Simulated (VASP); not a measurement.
Runs of VASP 6.6.1 on MgO. The structure is that of space group Fm-3m (No. 225), or close to it. The cells are those of the table. 

```tsv
level	potentials or basis	cell	k mesh	gap on the mesh (eV)	pressure (GPa)
RPBE	VASP PAW PBE potentials, release 64 (Mg, O)	a = 2.906, b = 2.906, c = 2.831 Å, angles 60.9, 60.9, 58.3°, 2 atoms	10 × 10 × 10	(c)	31.2
PBEsol	VASP PAW PBE potentials, release 64 (Mg, O)	a = 3.092, b = 3.092, c = 3.129 Å, angles 59.6, 59.6, 60.8°, 2 atoms	10 × 10 × 10, shifted	(a)	-15.6
PBEsol	VASP PAW PBE potentials, release 64 (Mg, O)	a = 3.129 Å, angles 60.0°, 2 atoms	10 × 10 × 10	3.34	-17.8
LDA	VASP PAW LDA potentials, release 64 (Mg, O)	a = 3.017, b = 3.017, c = 3.054 Å, angles 59.6, 59.6, 60.8°, 2 atoms	10 × 10 × 10	(b)	-14.5
PBEsol	VASP PAW PBE potentials, release 64 (Mg, O)	a = 3.017, b = 3.017, c = 2.980 Å, angles 60.4, 60.4, 59.2°, 2 atoms	10 × 10 × 10	4.35	-4.3
```

Alike in all rows: task single point; no spin polarisation; cutoff (eV) 600; smearing gaussian 0.05 eV.

Estimate the missing entries.

(a) 3.71; (b) 4.15; (c) 5.80.

Caveats: the PAW data sets were made with another functional, which shifts forces and pressure a little (at least some runs); the cell stands under tension (at least some runs); the stress differs along the axes, from 19 to 37 GPa (at least some runs); a shifted mesh leaves out Γ, where band edges can lie (at least some runs).

A k mesh can miss the band edges.

Wall times with 2 atoms in the input: LDA single point, 12 s; PBEsol single point (3 runs), 14 s to 7.3 min each; RPBE single point, 14 s. They ran on one MPI rank of Intel Xeon Platinum 8259CL (Skylake/Cascade Lake). Launch command: `mpirun -np 1 vasp_std > vasp.out`. Each time covers all that its run computed. The hosts were shared, so the times are rough.
